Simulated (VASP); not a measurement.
# Sr8MgSn7O24 (a cell with a defect) in VASP: single point with PBEsol

Aim: the single point of Sr8MgSn7O24 (a cell with a defect) with PBEsol.

Everything below comes from runs of VASP 6.6.1. Logs are shortened: lines on timing, memory, paths and dates and some standing lists are left out, and cuts for length are marked.

### Step 1. The cell of the first run

The cell holds a defect, 40 atoms: a = 8.117 Å, b = 8.117 Å, c = 8.117 Å, α = 90.00°, β = 90.00°, γ = 90.00°.

### Step 2. Single point, PBEsol, collinear spin

INCAR reads:

```
SYSTEM = Sr8MgSn7O24
  ALGO = Normal
  EDIFF = 1E-6
  ENCUT = 520
  GGA = PS
  GGA_COMPAT = .False.
  ISIF = 2
  ISMEAR = -1
  ISPIN = 2
  ISYM = 0
  LASPH = .True.
  LCHARG = .True.
  LELF = .True.
  LORBIT = 11
  LREAL = Auto
  LVHAR = .True.
  LWAVE = .False.
  MAGMOM = 0 0 0 0 0 0 0 0 0.286 0 0 0 0 0 0 0 0.286 0.286 0 0 0 0 0 0 0.286 0 0 0 0.286 0 0 0 0.286 0 0.286 0 0 0 0 0
  NBANDS = 192
  NELM = 200
  PREC = Accurate
  SIGMA = 0.05
```

KPOINTS reads:

```
Automatic mesh
0
Gamma
  1 1 1
  0.25 0.25 0.25
```

POSCAR reads:

```
Sr8MgSn7O24
1.0
    8.1167000000      0.0000000000      0.0000000000
    0.0000000000      8.1167000000      0.0000000000
    0.0000000000      0.0000000000      8.1167000000
Sr Mg Sn O
8 1 7 24
Direct
    0.9839960000      0.9923310000      0.0032540000
    0.0236400000      0.0150020000      0.4932240000
    0.9969820000      0.4781180000      0.0076260000
    0.0181410000      0.5118750000      0.4964170000
    0.4825540000      0.9876780000      0.0041070000
    0.5034900000      0.0209920000      0.4926660000
    0.4769890000      0.4843570000      0.0072380000
    0.5164330000      0.5069730000      0.4972550000
    0.2501940000      0.2496480000      0.2502420000
    0.2503270000      0.2496350000      0.7502060000
    0.2502330000      0.7495970000      0.2501600000
    0.2502540000      0.7496740000      0.7502660000
    0.7502570000      0.2496610000      0.2502990000
    0.7502890000      0.2496110000      0.7502170000
    0.7502820000      0.7496370000      0.2502240000
    0.7502380000      0.7496290000      0.7502000000
    0.2813410000      0.2263680000      0.9971630000
    0.2192610000      0.2730200000      0.5032810000
    0.2168490000      0.7909670000      0.9991010000
    0.2837130000      0.7085040000      0.5013410000
    0.7279650000      0.2990350000      0.9992630000
    0.7725860000      0.2001060000      0.5012470000
    0.8034480000      0.7196410000      0.0000380000
    0.6971030000      0.7796270000      0.5003900000
    0.9976070000      0.2262950000      0.2228070000
    0.9993040000      0.2134830000      0.7836080000
    0.9988170000      0.7782500000      0.2941880000
    0.9998940000      0.7879150000      0.7056270000
    0.5028800000      0.2729840000      0.2776380000
    0.5013280000      0.2858130000      0.7167980000
    0.5017260000      0.7210200000      0.2063390000
    0.5005930000      0.7113270000      0.7946940000
    0.2744820000      0.9957860000      0.2800630000
    0.2883110000      0.9982420000      0.7147500000
    0.2260430000      0.5034530000      0.2203390000
    0.2122390000      0.5010570000      0.7856160000
    0.7216030000      0.9985540000      0.2066390000
    0.7138610000      0.0001190000      0.7952470000
    0.7789090000      0.5007210000      0.2939760000
    0.7867920000      0.4991220000      0.7052790000
```

Potentials or basis: VASP PAW PBE potentials, release 64 (Sr_sv, Mg, Sn_d, O).

The run is started by

```bash
$ cat potpaw_PBE.64/Sr_sv/POTCAR potpaw_PBE.64/Mg/POTCAR potpaw_PBE.64/Sn_d/POTCAR potpaw_PBE.64/O/POTCAR > POTCAR
$ mpirun -np 1 vasp_std > vasp.out
```

OUTCAR:

```text
SYSTEM = Sr8MgSn7O24
   EDIFF = 1E-6
   ENCUT = 520
   GGA = PS
   ISIF = 2
   ISMEAR = -1
   ISPIN = 2
   ISYM = 0
   LASPH = .True.
   LORBIT = 11
   LREAL = Auto
   NELM = 200
   PREC = Accurate

 ion  position               nearest neighbor table
   1  0.984  0.992  0.003-  19 2.50  26 2.53  25 2.61  23 2.65  37 2.70  38 2.77  28 2.93  27 2.93
                            17 3.07  21 3.24  33 3.26  15 3.39  34 3.40  16 3.42  13 3.46  14 3.49
   2  0.024  0.015  0.493-  27 2.52  28 2.53  22 2.53  18 2.63  33 2.68  25 2.79  34 2.80  26 2.86
                            20 3.26  24 3.27   9 3.30  10 3.37  37 3.38  11 3.45  38 3.51  12 3.52
   3  0.997  0.478  0.008-  23 2.51  36 2.52  35 2.55  21 2.62  25 2.69  26 2.81  39 2.93  40 2.99
                            17 3.08  19 3.10  13 3.37  27 3.37   9 3.40  14 3.44  10 3.47  28 3.51
   4  0.018  0.512  0.496-  40 2.53  18 2.54  39 2.55  20 2.68  27 2.72  35 2.81  28 2.82  36 2.83
                            25 3.21  22 3.22  11 3.36  26 3.36  24 3.39  12 3.39   9 3.47  10 3.51
   5  0.483  0.988  0.004-  38 2.53  17 2.53  37 2.54  19 2.68  31 2.72  33 2.81  32 2.82  34 2.83
                            29 3.21  21 3.22  11 3.36  30 3.36  23 3.39  12 3.40   9 3.47  10 3.51
   6  0.503  0.021  0.493-  24 2.51  34 2.52  33 2.54  22 2.62  29 2.69  30 2.82  37 2.93  38 3.00
                            18 3.08  20 3.10  13 3.37  31 3.37   9 3.40  14 3.44  10 3.47  32 3.51
   7  0.477  0.484  0.007-  31 2.52  32 2.53  21 2.53  17 2.63  35 2.68  29 2.79  36 2.81  30 2.86
                            19 3.26  23 3.27   9 3.30  10 3.37  39 3.38  11 3.45  40 3.51  12 3.52
   8  0.516  0.507  0.497-  20 2.50  30 2.53  29 2.61  24 2.65  39 2.70  40 2.77  32 2.93  31 2.93
                            18 3.07  22 3.24  35 3.26  15 3.39  36 3.40  16 3.42  13 3.46  14 3.49
   9  0.250  0.250  0.250-  25 2.07  29 2.07  18 2.08  17 2.08  35 2.08  33 2.08   2 3.30   7 3.30
[... 37 lines left out ...]
  39  0.779  0.501  0.294-  15 2.06  13 2.08   4 2.55   8 2.70   3 2.93   7 3.38
  40  0.787  0.499  0.705-  14 2.08  16 2.09   4 2.53   8 2.77   3 2.99   7 3.51

IMPORTANT INFORMATION: All symmetrisations will be switched off!
NOSYMM: (Re-)initialisation of all symmetry stuff for point group C_1.

----------------------------------------------------------------------------------------

                                     Primitive cell

  volume of cell :     534.7348

  direct lattice vectors                    reciprocal lattice vectors
     8.116700000  0.000000000  0.000000000     0.123202779  0.000000000  0.000000000
     0.000000000  8.116700000  0.000000000     0.000000000  0.123202779  0.000000000
     0.000000000  0.000000000  8.116700000     0.000000000  0.000000000  0.123202779

  length of vectors
     8.116700000  8.116700000  8.116700000     0.123202779  0.123202779  0.123202779

  position of ions in fractional coordinates (direct lattice)
     0.983996000  0.992331000  0.003254000
     0.023640000  0.015002000  0.493224000
     0.996982000  0.478118000  0.007626000
     0.018141000  0.511875000  0.496417000
     0.482554000  0.987678000  0.004107000
     0.503490000  0.020992000  0.492666000
[... 32 lines left out ...]
     0.778909000  0.500721000  0.293976000
     0.786792000  0.499122000  0.705279000

  ion indices of the primitive-cell ions
   primitive index   ion index
                 1           1
                 2           2
                 3           3
                 4           4
                 5           5
                 6           6
[... 32 lines left out ...]
                39          39
                40          40

----------------------------------------------------------------------------------------

 KPOINTS: Automatic mesh

Automatic generation of k-mesh.
 Grid dimensions read from file:
 generate k-points for:    1    1    1

 Generating k-lattice:

  Cartesian coordinates                     Fractional coordinates (reciprocal lattice)
     0.123202779  0.000000000  0.000000000     1.000000000  0.000000000  0.000000000
     0.000000000  0.123202779  0.000000000     0.000000000  1.000000000  0.000000000
     0.000000000  0.000000000  0.123202779     0.000000000  0.000000000  1.000000000

  Length of vectors
     0.123202779  0.123202779  0.123202779

  Shift w.r.t. Gamma in fractional coordinates (k-lattice)
     0.250000000  0.250000000  0.250000000

 Subroutine IBZKPT returns following result:
 ===========================================

 Found      4 irreducible k-points:

 Following reciprocal coordinates:
            Coordinates               Weight
  0.250000  0.250000  0.250000      2.000000
 -0.250000  0.250000  0.250000      2.000000
 -0.250000 -0.250000  0.250000      2.000000
  0.250000 -0.250000  0.250000      2.000000
   k-points           NKPTS =      4   k-points in BZ     NKDIM =      4   number of bands    NBANDS=    192
   number of dos      NEDOS =    301   number of ions     NIONS =     40
   total plane-waves  NPLWV = 216000
   dimension x,y,z NGX =    60 NGY =   60 NGZ =   60
   dimension x,y,z NGXF=   120 NGYF=  120 NGZF=  120
   ions per type =               8   1   7  24
   NGX,Y,Z   is equivalent  to a cutoff of  12.29, 12.29, 12.29 a.u.
   NGXF,Y,Z  is equivalent  to a cutoff of  24.58, 24.58, 24.58 a.u.
 SYSTEM =  Sr8MgSn7O24
   PREC   = accura    normal or accurate (medium, high low for compatibility)
   ISTART =      0    job   : 0-new  1-cont  2-samecut
   ICHARG =      2    charge: 1-file 2-atom 10-const
   ISPIN  =      2    spin polarized calculation?
   LNONCOLLINEAR =      F non collinear calculations
   LSORBIT =      F    spin-orbit coupling
   LASPH  =      T    aspherical Exc in radial PAW
   ENCUT  =  520.0 eV  38.22 Ry    6.18 a.u.  15.09 15.09 15.09*2*pi/ulx,y,z
   NELM   =    200;   NELMIN=  2; NELMDL= -5     # of ELM steps
   EDIFF  = 0.1E-05   stopping-criterion for ELM
   LREAL  =      T    real-space projection
   EDIFFG = 0.1E-04   stopping-criterion for IOM
   NSW    =      0    number of steps for IOM
   IBRION =     -1    ionic relax: 0-MD 1-quasi-New 2-CG
   NFREE  =      0    steps in history (QN), initial steepest desc. (CG)
   ISIF   =      2    stress and relaxation
   ISYM   =      0    0-nonsym 1-usesym 2-fastsym
   POTIM  = 0.5000    time-step for ionic-motion
   TEBEG  =    0.0;   TEEND  =   0.0 temperature during run
   PSTRESS=    0.0 pullay stress
   NELECT =     324.0000    total number of electrons
   NUPDOWN=      -1.0000    fix difference up-down
   EMIN   =  10.00;   EMAX   =-10.00  energy-range for DOS
   EFERMI =   0.00;   METHOD = LEGACY
   ISMEAR =    -1;   SIGMA  =   0.05  broadening in eV -4-tet -1-fermi 0-gaus
   EFERMI_NEDOS =   21; number of points for ismear=-14 and -15
   IALGO  =     38    algorithm
   IMIX   =      4    mixing-type and parameters
     AMIX     =   0.40;   BMIX     =  1.00
     AMIX_MAG =   1.60;   BMIX_MAG =  1.00
  volume/ion in A,a.u.               =      13.37        90.21
  Fermi-wavevector in a.u.,A,eV,Ry     =   1.385299  2.617836 26.110324  1.919055
  Thomas-Fermi vector in A             =   2.509723
   LORBIT       =     11    0 simple, 1 ext, 2 COOP (PROOUT), +10 PAW based schemes
   GGA     = PS    functional components
   LHFCALC =     F    Hartree Fock is set to
   AEXX    =    0.0000 exact exchange contribution
   IVDW    =     0    specifies the selected vdW correction
   LEPSILON=     F    determine dielectric tensor
   LRPA    =     F    only Hartree local field effects (RPA)
 spin polarized calculation
  energy-cutoff  :      520.00
  volume of cell :      534.73
 maximum number of plane-waves:     14387
   NGX = 31   NGY = 31   NGZ = 31

 number of electron     324.0000042 magnetization       1.7484596

 Free energy of the ion-electron system (eV)
  ---------------------------------------------------
  ext. energy  EPLUGINS =         0.00000000
  ---------------------------------------------------
  free energy    TOTEN  =      -261.79708710 eV

  energy without entropy =     -261.65394040  energy(sigma->0) =     -261.72551375

 E-fermi :   3.5868     XC(G=0): -11.1099

 val. band max:        3.5819511637   @ k =  -0.2500   0.2500   0.2500
 cond. band min:       3.6048166516   @ k =  -0.2500   0.2500   0.2500
 fundamental gap:      0.0228654878
 Fermi energy:         3.5867606210

 spin component 1

 k-point     1 :       0.2500    0.2500    0.2500
  band No.  band energies     occupation
      1     -28.4250      1.00000
      2     -28.4241      1.00000
      3     -28.3892      1.00000
      4     -28.3872      1.00000
      5     -28.3668      1.00000
      6     -28.3659      1.00000
[... 697 lines left out ...]
    173      10.3616      0.00000
    174      10.5658      0.00000
 Fermi energy:         3.5867606210

 spin component 2

 k-point     1 :       0.2500    0.2500    0.2500
  band No.  band energies     occupation
      1     -28.4244      1.00000
      2     -28.4235      1.00000
      3     -28.3890      1.00000
      4     -28.3870      1.00000
      5     -28.3661      1.00000
      6     -28.3652      1.00000
[... 697 lines left out ...]
    173      10.3720      0.00000
    174      10.5802      0.00000
 [bands above 174 left out]

------------------------ aborting loop because EDIFF is reached ----------------------------------------

  FORCE on cell =-STRESS in cart. coord.  units (eV):
  Direction    XX          YY          ZZ          XY          YZ          ZX
  --------------------------------------------------------------------------------------
  -------------------------------------------------------------------------------------
  Total       -2.9994105     -3.0986047     -4.4311530      0.5787568     -0.4582688     -0.5122124
  in kB       -8.9868607     -9.2840673    -13.2766603      1.7340764     -1.3730691     -1.5346953
  external PRESSURE =     -10.5158628 kB  Pullay stress =       0.0000000 kB

 VOLUME and BASIS-vectors are now :
 -----------------------------------------------------------------------------
  energy-cutoff  :      520.00
  volume of cell :      534.73
      direct lattice vectors                 reciprocal lattice vectors
     8.116700000  0.000000000  0.000000000     0.123202779  0.000000000  0.000000000
     0.000000000  8.116700000  0.000000000     0.000000000  0.123202779  0.000000000
     0.000000000  0.000000000  8.116700000     0.000000000  0.000000000  0.123202779

 POSITION                                       TOTAL-FORCE (eV/Angst)
 -----------------------------------------------------------------------------------
      7.98680      8.05445      0.02641         0.035069      0.036792      0.014577
      0.19188      0.12177      4.00335        -0.005136      0.059795      0.038457
      8.09220      3.88074      0.06190        -0.005790      0.001109     -0.024921
      0.14725      4.15474      4.02927         0.008085     -0.023892      0.009565
      3.91675      8.01669      0.03334        -0.015091      0.019575     -0.009344
      4.08668      0.17039      3.99882         0.006863      0.001448      0.026867
[... 32 lines left out ...]
      6.32217      4.06420      2.38611        -0.018799     -0.001364     -0.024150
      6.38615      4.05122      5.72454        -0.017333      0.019625      0.007368
 -----------------------------------------------------------------------------------
    total drift:                                0.022636     -0.012399      0.010033

  FREE ENERGIE OF THE ION-ELECTRON SYSTEM (eV)
  ---------------------------------------------------
  free  energy   TOTEN  =      -261.7970871001 eV

  energy  without entropy=     -261.6539403981  energy(sigma->0) =     -261.72551375

 total charge

# of ion       s       p       d       tot
------------------------------------------
    1        2.003   5.762   0.214   7.979
    2        2.004   5.766   0.220   7.990
    3        2.004   5.764   0.218   7.986
    4        2.003   5.764   0.214   7.980
    5        2.003   5.764   0.214   7.980
    6        2.004   5.764   0.218   7.986
[... 32 lines left out ...]
   39        1.555   3.454   0.000   5.009
   40        1.554   3.446   0.000   5.000
--------------------------------------------------
tot         59.770 136.624  74.497 270.891

 magnetization (x)

# of ion       s       p       d       tot
------------------------------------------
    1       -0.000   0.001  -0.000   0.000
    2       -0.000   0.001  -0.001  -0.000
    3       -0.000   0.001  -0.000   0.000
    4       -0.000   0.001  -0.001  -0.000
    5       -0.000   0.001  -0.001  -0.000
    6       -0.000   0.001  -0.000   0.000
[... 32 lines left out ...]
   39        0.000   0.039   0.000   0.040
   40        0.000   0.016   0.000   0.016
--------------------------------------------------
tot         -0.004   1.450   0.006   1.452
```

It took 84 min on 1 thread of Intel Xeon 8259CL, shared host; peak memory 1 GiB.

What came out:

```yaml
Free_energy: -261.7971 eV
Pressure: -1.1 GPa
Largest_force: 0.074 eV/Å
Band_gap_on_the_k_mesh: 0.02 eV
Net_moment: 1.75 μB per cell
Site_moments: Sr +0.00, -0.00 (each value once); Mg -0.00; Sn -0.01, -0.00 (each value once); O +0.15, +0.04, +0.02, +0.05, +0.14, +0.03 (each value once) μB
Valence_electrons_inside_the_program's_atomic_spheres: Sr 7.98, 7.99 (each value once); Mg 0.38; Sn 12.43, 12.37, 12.42, 12.36, 12.30 (each value once); O 4.98, 5.01, 5.00, 4.97 (each value once)
```

Forces in eV/Å, atoms in the order of the input:
```
Sr   0.035  0.037  0.015
Sr  -0.005  0.060  0.038
Sr  -0.006  0.001 -0.025
Sr   0.008 -0.024  0.010
Sr  -0.015  0.020 -0.009
Sr   0.007  0.001  0.027
Sr   0.003 -0.063 -0.039
Sr  -0.035 -0.034 -0.018
Mg   0.003  0.002 -0.003
Sn   0.001  0.000  0.003
Sn   0.005  0.002  0.005
Sn  -0.001 -0.002 -0.002
Sn   0.004 -0.004 -0.001
Sn   0.003 -0.001  0.003
Sn   0.002 -0.003  0.003
Sn   0.005  0.000  0.002
O   -0.036  0.028  0.025
O    0.034 -0.026 -0.028
O    0.018 -0.010 -0.024
O   -0.021  0.010  0.020
O   -0.022 -0.015 -0.027
O    0.021  0.017  0.024
O   -0.010 -0.008  0.028
O    0.006  0.005 -0.026
O    0.004 -0.018  0.018
O    0.025 -0.018 -0.001
O   -0.040 -0.011 -0.031
O   -0.003 -0.023  0.019
O   -0.002  0.016 -0.017
O   -0.032  0.020  0.004
O    0.038  0.011  0.028
O    0.010  0.022 -0.015
O    0.028  0.061 -0.010
O   -0.003 -0.053  0.001
O   -0.031 -0.056  0.007
O    0.004  0.056 -0.003
O    0.019  0.003  0.022
O    0.015 -0.020 -0.005
O   -0.019 -0.001 -0.024
O   -0.017  0.020  0.007
```

Stress tensor (GPa, compression positive):
```
-0.90  0.17 -0.15
 0.17 -0.93 -0.14
-0.15 -0.14 -1.33
```

Caveat: a moment this small can come from the mesh or the smearing; the PAW data sets were made with another functional, which shifts forces and pressure a little; spin-orbit coupling is left out, which moves the levels of the heavy elements.
